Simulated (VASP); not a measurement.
# P (Fm-3m) in VASP: notebook

Runs on P. Level: PBE. Tasks: electric field gradients.

Program: VASP 6.6.1. These are calculated values, not measurements. Logs are shortened: lines on timing, memory, paths and dates and some standing lists are left out, and cuts for length are marked.

## (1) The cell of the first run

The structure is cubic, space group Fm-3m (No. 225). Conventional cell: a = 3.876 Å, b = 3.876 Å, c = 3.876 Å, α = 90.00°, β = 90.00°, γ = 90.00°. P (site symmetry m-3m) has 12 P at 2.74 Å within 3.6 Å.

## (2) Electric field gradients, PBE

INCAR

```
PREC = Accurate
ENCUT = 520
EDIFF = 1E-8
ISMEAR = -1
SIGMA = 0.05
LREAL = False
LASPH = True
NELM = 100
ALGO = Normal
ISIF = 2
LWAVE = False
LCHARG = False
GGA = PE
LEFG = True
NBANDS = 8
```

KPOINTS

```
regular mesh
0
Gamma
  20 20 20
```

POSCAR

```
P
1.0
    0.0000000000      1.9378718222      1.9378718222
    1.9378718222      0.0000000000      1.9378718222
    1.9378718222      1.9378718222      0.0000000000
P
1
Direct
    0.0000000000      0.0000000000      0.0000000000
```

Potentials or basis: VASP PAW PBE potentials, release 64 (P).

Launch:

```console
> cat potpaw_PBE.64/P/POTCAR > POTCAR
> mpirun -np 1 vasp_std > vasp.out
```

OUTCAR:

```text
PREC = Accurate
   ENCUT = 520
   EDIFF = 1E-8
   ISMEAR = -1
   LREAL = False
   LASPH = True
   NELM = 100
   ISIF = 2
   GGA = PE

 ion  position               nearest neighbor table
   1  0.000  0.000  0.000-

  LATTYP: Found a face centered cubic cell.
 ALAT       =     3.8757436444

  Lattice vectors:

 A1 = (   0.0000000000,   1.9378718222,   1.9378718222)
 A2 = (   1.9378718222,   0.0000000000,   1.9378718222)
 A3 = (   1.9378718222,   1.9378718222,   0.0000000000)

Analysis of symmetry for initial positions (statically):
=====================================================================
 Subroutine PRICEL returns:
 Original cell was already a primitive cell.

 Routine SETGRP: Setting up the symmetry group for a
 face centered cubic supercell.

 Subroutine GETGRP returns: Found 48 space group operations
 (whereof 48 operations were pure point group operations)
 out of a pool of 48 trial point group operations.

The static configuration has the point symmetry O_h .

Analysis of symmetry for dynamics (positions and initial velocities):
=====================================================================
 Subroutine PRICEL returns:
 Original cell was already a primitive cell.

 Routine SETGRP: Setting up the symmetry group for a
 face centered cubic supercell.

 Subroutine GETGRP returns: Found 48 space group operations
 (whereof 48 operations were pure point group operations)
 out of a pool of 48 trial point group operations.

The dynamic configuration has the point symmetry O_h .

 Subroutine INISYM returns: Found 48 space group operations
 (whereof 48 operations are pure point group operations),
 and found     1 'primitive' translations

----------------------------------------------------------------------------------------

                                     Primitive cell

  volume of cell :      14.5548

  direct lattice vectors                    reciprocal lattice vectors
     0.000000000  1.937871822  1.937871822    -0.258015001  0.258015001  0.258015001
     1.937871822  0.000000000  1.937871822     0.258015001 -0.258015001  0.258015001
     1.937871822  1.937871822  0.000000000     0.258015001  0.258015001 -0.258015001

  length of vectors
     2.740564613  2.740564613  2.740564613     0.446895091  0.446895091  0.446895091

  position of ions in fractional coordinates (direct lattice)
     0.000000000  0.000000000  0.000000000

  ion indices of the primitive-cell ions
   primitive index   ion index
                 1           1

----------------------------------------------------------------------------------------

 KPOINTS: regular mesh

Automatic generation of k-mesh.
 Grid dimensions read from file:
 generate k-points for:   20   20   20

 Generating k-lattice:

  Cartesian coordinates                     Fractional coordinates (reciprocal lattice)
    -0.012900750  0.012900750  0.012900750     0.050000000  0.000000000  0.000000000
     0.012900750 -0.012900750  0.012900750     0.000000000  0.050000000  0.000000000
     0.012900750  0.012900750 -0.012900750     0.000000000  0.000000000  0.050000000

  Length of vectors
     0.022344755  0.022344755  0.022344755

  Shift w.r.t. Gamma in fractional coordinates (k-lattice)
     0.000000000  0.000000000  0.000000000

 Subroutine IBZKPT returns following result:
 ===========================================

 Found    256 irreducible k-points:

 Following reciprocal coordinates:
            Coordinates               Weight
  0.000000  0.000000  0.000000      1.000000
  0.050000  0.000000  0.000000      8.000000
  0.100000  0.000000  0.000000      8.000000
  0.150000  0.000000  0.000000      8.000000
  0.200000  0.000000  0.000000      8.000000
  0.250000  0.000000  0.000000      8.000000
[... 16 lines left out ...]
 -0.400000  0.050000  0.000000     24.000000
 -0.350000  0.050000  0.000000     24.000000
 [... further k-points ...]
   k-points           NKPTS =    256   k-points in BZ     NKDIM =    256   number of bands    NBANDS=      8
   number of dos      NEDOS =    301   number of ions     NIONS =      1
   total plane-waves  NPLWV =   8000
   dimension x,y,z NGX =    20 NGY =   20 NGZ =   20
   dimension x,y,z NGXF=    40 NGYF=   40 NGZF=   40
   ions per type =               1
   NGX,Y,Z   is equivalent  to a cutoff of  12.13, 12.13, 12.13 a.u.
   NGXF,Y,Z  is equivalent  to a cutoff of  24.26, 24.26, 24.26 a.u.
 SYSTEM =  unknown system
   PREC   = accura    normal or accurate (medium, high low for compatibility)
   ISTART =      0    job   : 0-new  1-cont  2-samecut
   ICHARG =      2    charge: 1-file 2-atom 10-const
   ISPIN  =      1    spin polarized calculation?
   LNONCOLLINEAR =      F non collinear calculations
   LSORBIT =      F    spin-orbit coupling
   LASPH  =      T    aspherical Exc in radial PAW
   ENCUT  =  520.0 eV  38.22 Ry    6.18 a.u.   5.10  5.10  5.10*2*pi/ulx,y,z
   NELM   =    100;   NELMIN=  2; NELMDL= -5     # of ELM steps
   EDIFF  = 0.1E-07   stopping-criterion for ELM
   LREAL  =      F    real-space projection
   EDIFFG = 0.1E-06   stopping-criterion for IOM
   NSW    =      0    number of steps for IOM
   IBRION =     -1    ionic relax: 0-MD 1-quasi-New 2-CG
   NFREE  =      0    steps in history (QN), initial steepest desc. (CG)
   ISIF   =      2    stress and relaxation
   ISYM   =      2    0-nonsym 1-usesym 2-fastsym
   POTIM  = 0.5000    time-step for ionic-motion
   TEBEG  =    0.0;   TEEND  =   0.0 temperature during run
   PSTRESS=    0.0 pullay stress
   NELECT =       5.0000    total number of electrons
   NUPDOWN=      -1.0000    fix difference up-down
   EMIN   =  10.00;   EMAX   =-10.00  energy-range for DOS
   EFERMI =   0.00;   METHOD = LEGACY
   ISMEAR =    -1;   SIGMA  =   0.05  broadening in eV -4-tet -1-fermi 0-gaus
   EFERMI_NEDOS =   21; number of points for ismear=-14 and -15
   IALGO  =     38    algorithm
   IMIX   =      4    mixing-type and parameters
     AMIX     =   0.40;   BMIX     =  1.00
     AMIX_MAG =   1.60;   BMIX_MAG =  1.00
  volume/ion in A,a.u.               =      14.55        98.22
  Fermi-wavevector in a.u.,A,eV,Ry     =   1.146559  2.166683 17.886189  1.314598
  Thomas-Fermi vector in A             =   2.283243
   LORBIT       =      0    0 simple, 1 ext, 2 COOP (PROOUT), +10 PAW based schemes
   GGA     = PE    functional components
[... 5 lines left out ...]
 non-spin polarized calculation
  energy-cutoff  :      520.00
  volume of cell :       14.55
 maximum number of plane-waves:       400
   NGX = 11   NGY = 11   NGZ = 11

 number of electron       5.0000000 magnetization

 Free energy of the ion-electron system (eV)
  ---------------------------------------------------
  ext. energy  EPLUGINS =         0.00000000
  ---------------------------------------------------
  free energy    TOTEN  =        -4.51955790 eV

  energy without entropy =       -4.51524397  energy(sigma->0) =       -4.51740093

 E-fermi :   9.7954     XC(G=0): -11.4798

 val. band max:        9.7596522681   @ k =  -0.3500   0.4000   0.1000
 cond. band min:       9.8128775860   @ k =  -0.4500   0.5000   0.0500
 fundamental gap:      0.0532253179
 Fermi energy:         9.7953564967

 k-point     1 :       0.0000    0.0000    0.0000
  band No.  band energies     occupation
      1      -6.5528      2.00000
      2      16.5526      0.00000
      3      16.5526      0.00000
      4      16.5526      0.00000
      5      21.2026      0.00000
      6      21.2026      0.00000
      7      21.2026      0.00000
      8      27.4352      0.00000

 k-point     2 :       0.0500    0.0000    0.0000
  band No.  band energies     occupation
      1      -6.4830      2.00000
      2      15.9445      0.00000
      3      16.4452      0.00000
      4      16.4452      0.00000
      5      21.2676      0.00000
      6      21.3827      0.00000
      7      21.3827      0.00000
      8      27.1641      0.00000

 k-point     3 :       0.1000    0.0000    0.0000
  band No.  band energies     occupation
      1      -6.2736      2.00000
      2      14.4946      0.00000
      3      16.1745      0.00000
      4      16.1745      0.00000
      5      21.2937      0.00000
      6      21.8369      0.00000
      7      21.8369      0.00000
      8      26.5562      0.00000
[... 210 lines left out ...]
 k-point    23 :      -0.4000    0.0500    0.0000
  band No.  band energies     occupation
      1      -1.8487      2.00000
      2       3.3437      2.00000
      3      13.8785      0.00000
      4      14.7218      0.00000
      5      20.4145      0.00000
      6      20.5518      0.00000
      7      20.8996      0.00000
      8      26.8530      0.00000

 k-point    24 :      -0.3500    0.0500    0.0000
  band No.  band energies     occupation
      1      -2.8302      2.00000
      2       4.8628      2.00000
      3      13.8786      0.00000
      4      14.9685      0.00000
      5      20.7838      0.00000
      6      20.8352      0.00000
      7      21.0065      0.00000
      8      27.2558      0.00000

 [... further k-points ...]

------------------------ aborting loop because EDIFF is reached ----------------------------------------

  FORCE on cell =-STRESS in cart. coord.  units (eV):
  Direction    XX          YY          ZZ          XY          YZ          ZX
  --------------------------------------------------------------------------------------
  -------------------------------------------------------------------------------------
  Total       -0.0120195     -0.0120195     -0.0120195      0.0000000     -0.0000000     -0.0000000
  in kB       -1.3230929     -1.3230929     -1.3230929      0.0000000     -0.0000000     -0.0000000
  external PRESSURE =      -1.3230929 kB  Pullay stress =       0.0000000 kB

 VOLUME and BASIS-vectors are now :
 -----------------------------------------------------------------------------
  energy-cutoff  :      520.00
  volume of cell :       14.55
      direct lattice vectors                 reciprocal lattice vectors
     0.000000000  1.937871822  1.937871822    -0.258015001  0.258015001  0.258015001
     1.937871822  0.000000000  1.937871822     0.258015001 -0.258015001  0.258015001
     1.937871822  1.937871822  0.000000000     0.258015001  0.258015001 -0.258015001

 POSITION                                       TOTAL-FORCE (eV/Angst)
 -----------------------------------------------------------------------------------
      0.00000      0.00000      0.00000         0.000000      0.000000      0.000000
 -----------------------------------------------------------------------------------
    total drift:                                0.000000      0.000000     -0.000000

  FREE ENERGIE OF THE ION-ELECTRON SYSTEM (eV)
  ---------------------------------------------------
  free  energy   TOTEN  =        -4.5195579013 eV

  energy  without entropy=       -4.5152439652  energy(sigma->0) =       -4.51740093

 Electric field gradients (V/A^2)
---------------------------------------------------------------------
 ion       V_xx      V_yy      V_zz      V_xy      V_xz      V_yz
---------------------------------------------------------------------
   1       0.000     0.000    -0.000     0.000     0.000     0.000
---------------------------------------------------------------------

 Electric field gradients after diagonalization (V/A^2)
 (convention: |V_zz| > |V_xx| > |V_yy|)
----------------------------------------------------------------------
 ion       V_xx      V_yy      V_zz     asymmetry (V_yy - V_xx)/ V_zz
----------------------------------------------------------------------
   1      -0.000    -0.000     0.000       0.000
----------------------------------------------------------------------

           NMR quadrupolar parameters

 Cq : quadrupolar parameter    Cq=e*Q*V_zz/h
 eta: asymmetry parameters     (V_yy - V_xx)/ V_zz
 Q  : nuclear electric quadrupole moment in mb (millibarn)
----------------------------------------------------------------------
 ion       Cq(MHz)       eta       Q (mb)
----------------------------------------------------------------------
   1       0.000       0.000       1.000
----------------------------------------------------------------------
```

Wall time 14 s (1 thread of Intel Xeon Platinum 8375C at 2.90GHz (Ice Lake), shared host); peak memory 0.13 GiB.

Results:

- Free energy: -4.5196 eV
- Pressure: -0.1 GPa

Caveat: without QUAD_EFG the Cq values of the log hold for a quadrupole moment of 1 mb, not for the nuclei.

(Continued in part 2 of 2.)
